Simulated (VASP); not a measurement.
**SnS2: single point with PBE**

SnS2, a slab with vacuum:

```
CELL_PARAMETERS angstrom
3.64291 0.00000 0.00000
-1.82146 3.15486 0.00000
0.00000 0.00000 24.04000
ATOMIC_POSITIONS crystal
S 0.33333 0.66667 0.31495
S 0.66667 0.33333 0.43878
Sn 0.00000 0.00000 0.37689
```

```yaml
Program: VASP 6.6.1
Task: single point
Functional: PBE
Potentials_or_basis: VASP PAW PBE potentials, release 64 (S, Sn_d)
Cutoff: 400 eV
k_mesh: 12 × 12 × 1
Occupations: gaussian, width 0.04 eV
Spin: no spin polarisation
```

The largest force is 0.110 eV/Å and the band gap on the k mesh is 1.57 eV (least direct gap 1.84 eV).

Forces on the atoms (eV/Å):
```
S    0.000  0.000 -0.097
S    0.000  0.000  0.110
Sn   0.000  0.000 -0.013
```

Levels at points of the mesh, in eV from the valence-band top:
| k point | band 10 | band 11 | band 12 | band 13 | band 14 | band 15 | band 16 | band 17 |
| --- | --- | --- | --- | --- | --- | --- | --- | --- |
| (0.00, 0.00, 0.00) | -0.46 | -0.46 | -0.07 | -0.07 | 2.52 | 3.91 | 5.52 | 5.52 |
| (0.50, 0.00, 0.00) | -2.22 | -2.11 | -0.57 | -0.27 | 1.57 | 4.79 | 6.27 | 6.29 |

Run time: 99 s on 1 thread of Intel(R) Xeon(R) Processor (Emerald Rapids), with other jobs on the host, peak memory 0.31 GiB.

Caveat: spin-orbit coupling is left out, which moves the levels of the heavy elements.
